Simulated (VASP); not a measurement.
# Al3Pd (P1) in VASP: a series of runs

Al3Pd is run at these levels: PBEsol; tasks: single point.

Program: VASP 6.6.1. These are calculated values, not measurements. Logs are shortened: lines on timing, memory, paths and dates and some standing lists are left out, and cuts for length are marked.

## (1) The cell of the first run

The typed cell holds 4 atoms: a = 3.902 Å, b = 3.918 Å, c = 3.948 Å, α = 89.81°, β = 90.41°, γ = 89.21°.

## (2) Single point, PBEsol

File INCAR:

```
SYSTEM = Al3Pd
  ALGO = Normal
  EDIFF = 1E-6
  ENCUT = 520
  GGA = PS
  ISIF = 2
  ISMEAR = 1
  LASPH = .True.
  LCHARG = .False.
  LREAL = .False.
  LWAVE = .False.
  NBANDS = 18
  NELM = 80
  PREC = Accurate
  SIGMA = 0.1
```

File KPOINTS:

```
k-points
0
Gamma
  4 4 4
  0 0 0
```

File POSCAR:

```
Al3Pd
1.0
    3.9022800000      0.0268200000     -0.0140200000
    0.0268200000      3.9178300000      0.0067400000
   -0.0140200000      0.0067400000      3.9476800000
Al Pd
3 1
Direct
    0.9833800000      0.4810900000      0.4730200000
    0.4706800000      0.9964500000      0.5086200000
    0.5171300000      0.5560800000      0.9528100000
    0.0111900000      0.9991600000      0.0361700000
```

Potentials or basis: VASP PAW PBE potentials, release 64 (Al, Pd).

Started as:

```bash
> cat potpaw_PBE.64/Al/POTCAR potpaw_PBE.64/Pd/POTCAR > POTCAR
> mpirun -np 1 vasp_std > vasp.out
```

OUTCAR:

```text
SYSTEM = Al3Pd
   EDIFF = 1E-6
   ENCUT = 520
   GGA = PS
   ISIF = 2
   ISMEAR = 1
   LASPH = .True.
   LREAL = .False.
   NELM = 80
   PREC = Accurate

 ion  position               nearest neighbor table
   1  0.983  0.481  0.473-   4 2.56   3 2.65   4 2.66   2 2.67   3 2.75   2 2.78   2 2.80   3 2.82
                             2 2.83   4 2.91   3 2.95   4 3.02
   2  0.471  0.996  0.509-   3 2.46   4 2.58   1 2.67   4 2.76   1 2.78   1 2.80   3 2.80   3 2.82
                             4 2.83   1 2.83   4 2.95   3 3.10
   3  0.517  0.556  0.953-   2 2.46   4 2.63   4 2.63   1 2.65   1 2.75   2 2.80   2 2.82   1 2.82
                             4 2.91   1 2.95   4 2.98   2 3.10
   4  0.011  0.999  0.036-   1 2.56   2 2.58   3 2.63   3 2.63   1 2.66   2 2.76   2 2.83   3 2.91
                             1 2.91   2 2.95   3 2.98   1 3.02

  LATTYP: Found a triclinic cell.
 ALAT       =     3.9023973492
 B/A-ratio  =     1.4072820776
 C/A-ratio  =     1.7511090164
 COS(alpha) =     0.0010941547
 COS(beta)  =     0.5830483378
 COS(gamma) =     0.7008075008

  Lattice vectors:

 A1 = (   3.9022800000,   0.0268200000,  -0.0140200000)
 A2 = (   3.8754600000,  -3.8910100000,  -0.0207600000)
 A3 = (   3.9431200000,   3.9379100000,  -3.9549600000)

Analysis of symmetry for initial positions (statically):
=====================================================================
 Subroutine PRICEL returns:
 Original cell was already a primitive cell.

 Routine SETGRP: Setting up the symmetry group for a
 triclinic supercell.

 Subroutine GETGRP returns: Found  1 space group operations
 (whereof  1 operations were pure point group operations)
 out of a pool of  2 trial point group operations.

The static configuration has the point symmetry C_1 .

Analysis of symmetry for dynamics (positions and initial velocities):
=====================================================================
 Subroutine PRICEL returns:
 Original cell was already a primitive cell.

 Routine SETGRP: Setting up the symmetry group for a
 triclinic supercell.

 Subroutine GETGRP returns: Found  1 space group operations
 (whereof  1 operations were pure point group operations)
 out of a pool of  2 trial point group operations.

The dynamic configuration has the point symmetry C_1 .

 Subroutine INISYM returns: Found  1 space group operations
 (whereof  1 operations are pure point group operations),
 and found     1 'primitive' translations

[... 92 lines left out ...]
   ISPIN  =      1    spin polarized calculation?
   LNONCOLLINEAR =      F non collinear calculations
   LSORBIT =      F    spin-orbit coupling
   LASPH  =      T    aspherical Exc in radial PAW
   ENCUT  =  520.0 eV  38.22 Ry    6.18 a.u.   7.26  7.28  7.34*2*pi/ulx,y,z
   NELM   =     80;   NELMIN=  2; NELMDL= -5     # of ELM steps
   EDIFF  = 0.1E-05   stopping-criterion for ELM
   LREAL  =      F    real-space projection
   EDIFFG = 0.1E-04   stopping-criterion for IOM
   NSW    =      0    number of steps for IOM
   IBRION =     -1    ionic relax: 0-MD 1-quasi-New 2-CG
   NFREE  =      0    steps in history (QN), initial steepest desc. (CG)
   ISIF   =      2    stress and relaxation
   ISYM   =      2    0-nonsym 1-usesym 2-fastsym
   POTIM  = 0.5000    time-step for ionic-motion
   TEBEG  =    0.0;   TEEND  =   0.0 temperature during run
   PSTRESS=    0.0 pullay stress
   NELECT =      19.0000    total number of electrons
   NUPDOWN=      -1.0000    fix difference up-down
   EMIN   =  10.00;   EMAX   =-10.00  energy-range for DOS
   EFERMI =   0.00;   METHOD = LEGACY
   ISMEAR =     1;   SIGMA  =   0.10  broadening in eV -4-tet -1-fermi 0-gaus
   EFERMI_NEDOS =   21; number of points for ismear=-14 and -15
   IALGO  =     38    algorithm
   IMIX   =      4    mixing-type and parameters
     AMIX     =   0.40;   BMIX     =  1.00
     AMIX_MAG =   1.60;   BMIX_MAG =  1.00
  volume/ion in A,a.u.               =      15.09       101.82
  Fermi-wavevector in a.u.,A,eV,Ry     =   1.113696  2.104579 16.875547  1.240318
  Thomas-Fermi vector in A             =   2.250283
   LORBIT       =      0    0 simple, 1 ext, 2 COOP (PROOUT), +10 PAW based schemes
   GGA     = PS    functional components
   LHFCALC =     F    Hartree Fock is set to
   AEXX    =    0.0000 exact exchange contribution
   IVDW    =     0    specifies the selected vdW correction
   LEPSILON=     F    determine dielectric tensor
   LRPA    =     F    only Hartree local field effects (RPA)
 non-spin polarized calculation
 Methfessel and Paxton  Order N= 1 SIGMA  =   0.10
  energy-cutoff  :      520.00
  volume of cell :       60.35
 maximum number of plane-waves:      1640
 NGX is ok and might be reduce to    30
   NGX = 15   NGY = 15   NGZ = 15

 number of electron      19.0000001 magnetization

 Free energy of the ion-electron system (eV)
  ---------------------------------------------------
  ext. energy  EPLUGINS =         0.00000000
  ---------------------------------------------------
  free energy    TOTEN  =       -19.36664886 eV

  energy without entropy =      -19.36799871  energy(sigma->0) =      -19.36709881

 E-fermi :   9.9107     XC(G=0): -11.2235

 val. band max:        9.7319816504   @ k =   0.5000  -0.0000   0.0000
 cond. band min:       9.9132928305   @ k =  -0.0000   0.5000   0.0000
 fundamental gap:      0.1813111801
 Fermi energy:         9.9107067235

 k-point     1 :       0.0000    0.0000    0.0000
  band No.  band energies     occupation
      1      -1.7683      2.00000
      2       4.1769      2.00000
      3       4.1896      2.00000
      4       5.5177      2.00000
      5       5.5422      2.00000
      6       5.6227      2.00000
[... 481 lines left out ...]
      5       4.8789      2.00000
      6       5.0747      2.00000
[... 10 lines left out ...]
     17      17.1013      0.00000
     18      18.8515      0.00000

 [... further k-points ...]
[... 5 lines left out ...]
  --------------------------------------------------------------------------------------
  -------------------------------------------------------------------------------------
  Total        0.7136718      1.5303165      2.2804018     -0.4541407     -0.9081728      0.2332499
  in kB       18.9465627     40.6268526     60.5401208    -12.0565312    -24.1101773      6.1923190
  external PRESSURE =      40.0378454 kB  Pullay stress =       0.0000000 kB

 VOLUME and BASIS-vectors are now :
 -----------------------------------------------------------------------------
  energy-cutoff  :      520.00
  volume of cell :       60.35
      direct lattice vectors                 reciprocal lattice vectors
     3.902280000  0.026820000 -0.014020000     0.256275792 -0.001755939  0.000913149
     0.026820000  3.917830000  0.006740000    -0.001755939  0.255256117 -0.000442043
    -0.014020000  0.006740000  3.947680000     0.000913149 -0.000442043  0.253317336

 POSITION                                       TOTAL-FORCE (eV/Angst)
 -----------------------------------------------------------------------------------
      3.84370      1.91439      1.85679         0.173594      0.368992      0.062881
      1.85632      3.91997      2.00799         0.414586      0.769309     -0.798729
      2.01954      2.19892      3.75789        -0.357911     -1.305726      1.109288
      0.06996      3.91508      0.14937        -0.230270      0.167426     -0.373440
 -----------------------------------------------------------------------------------
    total drift:                               -0.000261      0.000343     -0.000823

  FREE ENERGIE OF THE ION-ELECTRON SYSTEM (eV)
  ---------------------------------------------------
  free  energy   TOTEN  =       -19.3666488625 eV

  energy  without entropy=      -19.3679987105  energy(sigma->0) =      -19.36709881
```

stdout:

```text
POSCAR found type information on POSCAR AlPd
 POSCAR found :  2 types and       4 ions
 scaLAPACK will be used
 -----------------------------------------------------------------------------
|                                                                             |
|                                                                             |
|     You enforced a specific xc type in the INCAR file but a different       |
|     I HOPE YOU KNOW WHAT YOU ARE DOING!                                     |
|                                                                             |
 -----------------------------------------------------------------------------

 LDA part: xc-table for (Slater+PW92), standard interpolation
 POSCAR, INCAR and KPOINTS ok, starting setup
 FFT: planning ... GRIDC
 FFT: planning ... GRID_SOFT
 FFT: planning ... GRID
 WAVECAR not read
 entering main loop
```

Run time: 50 s. Hardware: 1 thread of Intel Xeon 8259CL, shared host; peak memory 0.19 GiB.

What came out:

- Free energy: -19.3666 eV
- Pressure: 4.0 GPa
- Largest force: 1.750 eV/Å

Forces in eV/Å, atoms in the order of the input:
```
Al   0.174  0.369  0.063
Al   0.415  0.769 -0.799
Al  -0.358 -1.306  1.109
Pd  -0.230  0.167 -0.373
```

Stress tensor (GPa, compression positive):
```
 1.89 -1.21  0.62
-1.21  4.06 -2.41
 0.62 -2.41  6.05
```

Levels at points of the mesh, in eV from the Fermi level:
```csv
k point,band 6,band 7,band 8,band 9,band 10,band 11,band 12,band 13
"(0.00, 0.00, 0.00)",-4.29,-2.92,-2.67,-2.66,-0.56,1.24,1.32,5.29
"(0.50, 0.00, 0.00)",-4.28,-3.75,-0.18,0.01,0.19,0.41,0.88,1.49
"(0.00, 0.50, 0.00)",-4.27,-3.76,-0.44,0.00,0.09,0.63,1.01,1.62
"(0.50, 0.50, 0.00)",-4.83,-3.80,-3.38,-3.16,0.76,2.53,2.96,3.53
"(0.00, 0.00, 0.50)",-4.24,-3.80,0.08,0.15,0.23,0.75,0.78,1.11
"(0.50, 0.00, 0.50)",-4.75,-3.80,-3.43,-3.13,0.49,2.70,3.00,3.58
"(0.00, 0.50, 0.50)",-4.76,-3.81,-3.46,-3.13,0.66,2.78,3.24,3.64
"(0.50, 0.50, 0.50)",-4.21,-4.16,-3.76,-3.72,-1.86,-1.26,-1.16,-1.01
```

Caveat: the k points lie up to 0.40 Å⁻¹ apart; the PAW data sets were made with another functional, which shifts forces and pressure a little.

## (3) Single point, PBEsol

File INCAR:

```
SYSTEM = Al3Pd
PREC     = Accurate       ! precision mode
ENCUT    = 520            ! plane-wave cutoff, eV
EDIFF    = 1E-6           ! SCF threshold, eV
ISMEAR   = 1              ! smearing method
SIGMA    = 0.1            ! smearing width, eV
LREAL    = .False.        ! projectors in reciprocal space
LASPH    = .True.         ! aspherical terms in the spheres
NELM     = 60             ! most SCF steps
ALGO     = Normal         ! electronic algorithm
ISIF     = 2              ! what is computed and relaxed
LWAVE    = .False.        ! write WAVECAR
LCHARG   = .False.        ! write CHGCAR
GGA      = PS             ! functional
NBANDS   = 18             ! bands
```

File KPOINTS:

```
regular mesh
0
Gamma
  4 4 4
  0 0 0
```

Edit POSCAR of step 2 so:

```diff
@@ -10,3 +10,3 @@
     0.4706800000      0.9964500000      0.5086200000
-    0.5171300000      0.5560800000      0.9528100000
+    0.5171212203      0.5573562806      0.9528077898
     0.0111900000      0.9991600000      0.0361700000
```

Potentials or basis: VASP PAW PBE potentials, release 64 (Al, Pd).

Started as:

```bash
> cat potpaw_PBE.64/Al/POTCAR potpaw_PBE.64/Pd/POTCAR > POTCAR
> mpirun -np 1 vasp_std > vasp.out
```

It took 61 s on 1 thread of Intel Xeon 8259CL, shared host; peak memory 0.19 GiB.

The run converged. Its results:

- Free energy: -19.3600 eV
- Pressure: 4.1 GPa
- Largest force: 1.778 eV/Å

Forces in eV/Å, atoms in the order of the input:
```
Al   0.173  0.369  0.065
Al   0.413  0.792 -0.809
Al  -0.356 -1.336  1.118
Pd  -0.230  0.175 -0.374
```

Stress tensor (GPa, compression positive):
```
 1.95 -1.20  0.63
-1.20  4.14 -2.49
 0.63 -2.49  6.11
```

Levels at points of the mesh, in eV from the Fermi level:
| k point | band 6 | band 7 | band 8 | band 9 | band 10 | band 11 | band 12 | band 13 |
| --- | --- | --- | --- | --- | --- | --- | --- | --- |
| (0.00, 0.00, 0.00) | -4.29 | -2.92 | -2.66 | -2.66 | -0.56 | 1.24 | 1.32 | 5.29 |
| (0.50, 0.00, 0.00) | -4.28 | -3.75 | -0.18 | 0.01 | 0.19 | 0.40 | 0.88 | 1.49 |
| (0.00, 0.50, 0.00) | -4.28 | -3.76 | -0.45 | 0.01 | 0.09 | 0.63 | 1.01 | 1.62 |
| (0.50, 0.50, 0.00) | -4.83 | -3.80 | -3.38 | -3.17 | 0.76 | 2.53 | 2.96 | 3.53 |
| (0.00, 0.00, 0.50) | -4.24 | -3.80 | 0.08 | 0.15 | 0.23 | 0.75 | 0.79 | 1.11 |
| (0.50, 0.00, 0.50) | -4.75 | -3.81 | -3.44 | -3.13 | 0.49 | 2.69 | 3.00 | 3.57 |
| (0.00, 0.50, 0.50) | -4.76 | -3.81 | -3.46 | -3.13 | 0.66 | 2.78 | 3.24 | 3.64 |
| (0.50, 0.50, 0.50) | -4.21 | -4.16 | -3.76 | -3.72 | -1.86 | -1.26 | -1.16 | -1.01 |

Caveat: the k points lie up to 0.40 Å⁻¹ apart; the PAW data sets were made with another functional, which shifts forces and pressure a little.

(Continued in part 2 of 2.)
